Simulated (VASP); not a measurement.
Set up this calculation in VASP 6.6.1, as the native input.

| Property | Result |
| --- | --- |
| Task | single point |
| Functional | PBEsol |
| Dispersion | D3(BJ) |
| Potentials or basis | VASP PAW PBE potentials, release 64 (Hf_pv) |
| Cutoff | 500 eV |
| k mesh | 18 × 18 × 18 |
| Occupations | gaussian, width 0.1 eV |
| Spin | no spin polarisation |
| Dipole correction | no |
| Further INCAR settings | ALGO = Normal; EDIFF = 1e-06; NBANDS = 11 |

The structure of Hf lies in POSCAR:

```
Hf
1.0
   -1.7228769269      1.7228769269      1.7228769269
    1.7228769269     -1.7228769269      1.7228769269
    1.7228769269      1.7228769269     -1.7228769269
Hf
1
Direct
    0.0000000000      0.0000000000      0.0000000000
```

This isn't the form of Hf at room conditions, which is hcp.

The input as run:

INCAR

```
SYSTEM = Hf
ALGO     = Normal         ! electronic algorithm
EDIFF    = 1E-6           ! SCF threshold, eV
ENCUT    = 500            ! plane-wave cutoff, eV
GGA      = PS             ! functional
GGA_COMPAT= .FALSE.      
ISIF     = 2              ! what is computed and relaxed
ISMEAR   = 0              ! smearing method
IVDW     = 12             ! dispersion correction
LASPH    = .TRUE.         ! aspherical terms in the spheres
LCHARG   = .FALSE.        ! write CHGCAR
LREAL    = .FALSE.        ! projectors in reciprocal space
LWAVE    = .FALSE.        ! write WAVECAR
NBANDS   = 11             ! bands
NELM     = 120            ! most SCF steps
PREC     = Accurate       ! precision mode
SIGMA    = 0.1            ! smearing width, eV
```

KPOINTS

```
k-points
0
G
  18 18 18
  0 0 0
```

Potentials or basis: VASP PAW PBE potentials, release 64 (Hf_pv).

Launch:

```sh
$ cat potpaw_PBE.64/Hf_pv/POTCAR > POTCAR
$ mpirun -np 1 vasp_std > vasp.out
```

Results of the run:

* Pressure: -0.2 GPa
* Band gap on the k mesh: zero (bands 5 and 6 overlap by 2.31 eV)
* Dispersion energy per atom: -0.561 eV

Caveat: the PAW data sets were made with another functional, which shifts forces and pressure a little; spin-orbit coupling is left out, which moves the levels of the heavy elements.

It took 26 s on 1 thread of Intel(R) Xeon(R) Processor (Emerald Rapids), on a shared host, peak memory 0.18 GiB.
